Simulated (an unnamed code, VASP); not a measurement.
# W: VASP beside the unnamed code

File INCAR:

```
SYSTEM = W
PREC = Accurate
ENCUT = 400
EDIFF = 1E-8
ISMEAR = -1
SIGMA = 0.05
LREAL = .FALSE.
LASPH = .TRUE.
NELM = 120
ALGO = Normal
ISIF = 2
LWAVE = .FALSE.
LCHARG = .FALSE.
GGA = PS
LEFG = .TRUE.
NBANDS = 13
GGA_COMPAT = .FALSE.
```

KPOINTS

```
regular mesh
0
G
  14 14 14
  0 0 0
```

File POSCAR:

```
W
1.0
    0.0000000000      2.0300000000      2.0503000000
    2.0300000000      0.0000000000      2.0503000000
    2.0300000000      2.0300000000      0.0000000000
W
1
Direct
    0.0000000000      0.0000000000      0.0000000000
```

Input for the unnamed code:

```yaml
crystal:
  lattice:
    - [0.0, 2.03, 2.0503]
    - [2.03, 0.0, 2.0503]
    - [2.03, 2.03, 0.0]
  atoms:
    - { symbol: W, position: [0.0, 0.0, 0.0] }
kpoints:
  mp_grid: { grid: [14, 14, 14] }
scf:
  occupations: { method: fermi_dirac, width: 0.05 }
hamiltonian:
  xc: pbesol
  pseudopotentials: { kind: paw }
output:
  forces: true
  stress: true
  eigenvalues: true
  efg: { contact_densities: true }
  write_density: true
  write_potential: true
  elf: true
  volumetric_format: npy
```

Change from the starting cell: zz strain of +1 %.

Alike in both runs: task electric field gradients; functional PBEsol; k mesh 14 × 14 × 14; occupations fermi-dirac, width 0.05 eV; no spin polarisation.

```csv
,VASP,unnamed code
version,VASP 6.6.1,unnamed code
potentials or method,"VASP PAW PBE potentials, release 64 (W_sv)","PAW with the unnamed code's default frozen-core files, scalar-relativistic"
plane-wave cutoff (eV),400,420
valence electrons in the cell,14,14
```

VASP gave:

* pressure (GPa): -14.7
* traceless stress, the component that is largest in VASP (GPa): 2.04
* size of Vzz on the site where it differs most (V/Å²): 5.1

Task: Estimate the unnamed code's values.

Result: Pressure (GPa): -15.1; traceless stress, the component that is largest in VASP (GPa): 2.02; size of Vzz on the site where it differs most (V/Å²): 4.0.

VASP's potentials were made for PBE, not for PBEsol.

Neither program's run includes spin-orbit coupling.

Cost of the runs:

- unnamed code: 4.2 s of wall time on 1 thread of an Arm Neoverse V2, started by `dft run input.yaml --threads 1 --pin off --max-ram 3072MiB --backend cpu --events-out ev --progress --plain --runs-dir out`.

Each time is that of a single run on a shared host, so it is rough. A time includes anything else that the run computed. The unnamed code was a development build. These times show the scale of the cost.
